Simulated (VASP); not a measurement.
Write the native input for VASP 6.6.1 that does the following.

```yaml
Task: single point
Functional: PBEsol
Potentials_or_basis: VASP PAW PBE potentials, release 64 (Ni)
Cutoff: 520 eV
k_mesh: 22 × 22 × 22
Occupations: gaussian, width 0.1 eV
Spin: collinear spin, ferromagnetic start
Starting_moments: "[0.6] μB"
Dipole_correction: no
Further_INCAR_settings: ALGO = Normal; EDIFF = 1e-06; NBANDS = 15
```

The structure of Ni lies in POSCAR:

```
Ni
1.0
   -1.4220048595      1.4220048595      1.4220048595
    1.4220048595     -1.4220048595      1.4220048595
    1.4220048595      1.4220048595     -1.4220048595
Ni
1
Direct
    0.0000000000      0.0000000000      0.0000000000
```

This isn't the form of Ni at room conditions, which is fcc.

The input as run:

INCAR

```
  PREC = Accurate
  ENCUT = 520
  EDIFF = 1E-6
  ISMEAR = 0
  SIGMA = 0.1
  LREAL = False
  LASPH = True
  NELM = 150
  ALGO = Normal
  ISIF = 2
  LWAVE = False
  LCHARG = False
  ISPIN = 2
  MAGMOM = 0.6
  LORBIT = 11
  LMAXMIX = 4
  GGA = PS
  NBANDS = 15
```

KPOINTS

```
Automatic mesh
0
Gamma
  22 22 22
```

Potentials or basis: VASP PAW PBE potentials, release 64 (Ni).

Launch:

```sh
$ cat potpaw_PBE.64/Ni/POTCAR > POTCAR
$ mpirun -np 1 vasp_std > vasp.out
```

It gave:

The pressure is -16.6 GPa, the net moment is 0.57 μB per cell and the site moments are Ni +0.58 μB. The valence electrons inside the program's atomic spheres are Ni 9.22.

Caveat: the cell stands under tension; the PAW data sets were made with another functional, which shifts forces and pressure a little.

It took 42 s on 1 thread of Intel(R) Xeon(R) 6975P-C (Granite Rapids), on a shared host, peak memory 0.19 GiB.
